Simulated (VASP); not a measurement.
A run of VASP 6.6.1:

File INCAR:

```
ALGO     = Normal         # electronic algorithm
EDIFF    = 1E-6           # SCF threshold, eV
ENCUT    = 400            # plane-wave cutoff, eV
GGA_COMPAT= F            
ISIF     = 2              # what is computed and relaxed
ISMEAR   = -1             # smearing method
LASPH    = T              # aspherical terms in the spheres
LCHARG   = T              # write CHGCAR
LELF     = T              # ELF
LREAL    = F              # projectors in reciprocal space
LVHAR    = T            
LWAVE    = F              # write WAVECAR
NBANDS   = 38             # bands
NELM     = 120            # most SCF steps
NELMDL   = -8           
PREC     = Accurate       # precision mode
SIGMA    = 0.05           # smearing width, eV
```

KPOINTS

```
k-points
0
Gamma
  2 2 1
```

Contents of POSCAR:

```
Al
1.0
    8.1000000000      0.0000000000      0.0000000000
    0.0000000000      5.7275650000      0.0000000000
    0.0000000000      0.0000000000     17.2956740000
Al
16
Direct
    0.2500000000      0.2500015277      0.0578179260
    0.7500000000      0.2500015277      0.0578179260
    0.2500000000      0.7500045831      0.0578179260
    0.7500000000      0.7500045831      0.0578179260
   -0.0043333333      0.0164816986      0.1234239267
    0.4878641975     -0.0496022306      0.1270259835
   -0.0188765432      0.5125563830      0.1291999375
    0.4876049383      0.4568957314      0.1234759628
    0.2221975309      0.3032876973      0.2374235315
    0.7510740741      0.2648769591      0.2140593075
    0.2103827160      0.7614579669      0.2215698561
    0.7733580247      0.7980005465      0.2136545821
   -0.0634320988      0.0469483978      0.2995546748
    0.4999876543      0.0649316071      0.2779943702
   -0.0436049383      0.5383090371      0.2910265307
    0.5139753086      0.5281651103      0.2966522149
```

Potentials or basis: VASP PAW LDA potentials, release 64 (Al).

The run is started by

```console
$ cat potpaw_LDA.64/Al/POTCAR > POTCAR
$ mpirun -np 1 vasp_std > vasp.out
```

Hardware: 1 thread of Intel Xeon 8481C, on a shared host.

Problem. How long does it take, and how much memory?

Solution. Wall time 4.1 min on 1 thread of Intel Xeon 8481C, on a shared host, peak memory 0.42 GiB. Counts: scf iterations 25, k points 4.
